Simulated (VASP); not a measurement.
## Cr: single point with PBE

Cr:

```
Cr
1.0
    -1.23374    1.23374    1.23374
     1.23374   -1.23374    1.23374
     1.23374    1.23374   -1.23374
Cr
1
Cartesian
  0.0000 0.0000 0.0000
```

This cell differs from its parent crystal: volume scaled by 0.65.

```json
{
 "Program": "VASP 6.6.1",
 "Task": "single point",
 "Functional": "PBE",
 "Potentials or basis": "VASP PAW PBE potentials, release 64 (Cr_pv)",
 "Cutoff": "520 eV",
 "k mesh": "21 × 21 × 21",
 "Occupations": "fermi-dirac, width 0.08 eV",
 "Spin": "no spin polarisation"
}
```

* Pressure: 270.3 GPa
* Band gap on the k mesh: zero (band 6 reaches 22.67 eV, above the bottom of band 7 at 16.71 eV)

Levels at points of the mesh, in eV from the Fermi level:
```
           k point  band 3  band 4  band 5  band 6  band 7  band 8  band 9  band 10
(0.00, 0.00, 0.00)  -42.00   -8.90   -1.86   -1.86   -1.86    1.66    1.66     7.38
```

Run time: 13 s on 1 thread of Intel(R) Xeon(R) Platinum 8259CL CPU @ 2.50GHz (Skylake/Cascade Lake) (shared host), peak memory 0.13 GiB.

Caveat: the run has no spin polarisation. Spin polarisation is off, so any magnetic state and its effect on volume and gap are missing.
